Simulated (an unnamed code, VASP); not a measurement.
MoSe: VASP and the unnamed code over several settings

```
CELL_PARAMETERS angstrom
3.50023 0.00000 0.00000
0.00000 3.50023 0.00000
0.00000 0.00000 3.50023
ATOMIC_POSITIONS crystal
Mo 0.00000 0.00000 0.00000
Se 0.50000 0.50000 0.50000
```

Single points on this cell with VASP 6.6.1 and the unnamed code. Each row is one pair of runs. Alike in all rows: spin: off; k mesh: 4 × 4 × 4; smearing: fermi-dirac, width 0.05 eV; VASP's potentials, cutoff: VASP PAW PBE potentials, release 64 (Mo_sv, Se), 520 eV.

```tsv
level	unnamed code's potentials, cutoff	gap on the k mesh at the Fermi level (eV), VASP	gap on the k mesh at the Fermi level (eV), the unnamed code
r2SCAN0	unnamed-code PAW, 500 eV	none	none
r2SCANh	unnamed-code PAW, 500 eV	none	none
HF	unnamed-code PAW, 420 eV	7.85	7.60
```

Gap on the k mesh at the fermi level (eV): the two programs differ by at most 0.253.

VASP's potentials hold 20 valence electrons a cell and the unnamed code's 30, so a difference there can come from the potentials and not from the codes.

A gap of «none» marks a metal or a gap that the smearing closes.

The k mesh is coarse, so the values compare programs but aren't converged.

The unnamed code was a development build.
